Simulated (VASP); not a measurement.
A run of VASP 6.6.1 is set up as follows.

The input INCAR:

```
SYSTEM = InSb
  PREC = Accurate
  ENCUT = 520
  EDIFF = 1E-6
  ISMEAR = -1
  SIGMA = 0.1
  LREAL = .False.
  LASPH = .True.
  NELM = 60
  ALGO = Normal
  ISIF = 2
  LWAVE = .False.
  LCHARG = .False.
  GGA = PE
  NBANDS = 26
```

Contents of KPOINTS:

```
regular mesh
0
Gamma
  8 8 14
  0 0 0
```

POSCAR

```
InSb
1.0
    5.9204200000      0.0000000000      0.0000000000
    0.0000000000      5.9380040000      0.0000000000
    0.0000000000      0.0000000000      3.2224990000
In Sb
2 2
Direct
    0.0000000000      0.0000000000      0.0088050000
    0.5000000000      0.5000000000      0.9911950000
    0.0000000000      0.5000000000      0.2769970000
    0.5000000000      0.0000000000      0.7230030000
```

Potentials or basis: VASP PAW PBE potentials, release 64 (In_d, Sb).

Command:

```bash
$ cat potpaw_PBE.64/In_d/POTCAR potpaw_PBE.64/Sb/POTCAR > POTCAR
$ mpirun -np 1 vasp_std > vasp.out
```

Q: Predict the pressure.

A: 0.0 GPa.

Q: Estimate the band gap on the k mesh.

A: Zero (bands 18 and 19 overlap by 2.69 eV).

Q: What does it give for the largest force?

A: 0.056 eV/Å.

Stress tensor (GPa, compression positive):
```
-0.19  0.00  0.00
 0.00 -0.11  0.00
 0.00  0.00  0.41
```

Caveat: spin-orbit coupling is left out, which moves the levels of the heavy elements.

Time and hardware: the PBE single point behind this (4 atoms in its input) took 2.9 min on one MPI rank of Intel Xeon 6975P-C (Granite Rapids). The host was shared with other jobs, which can slow a run.
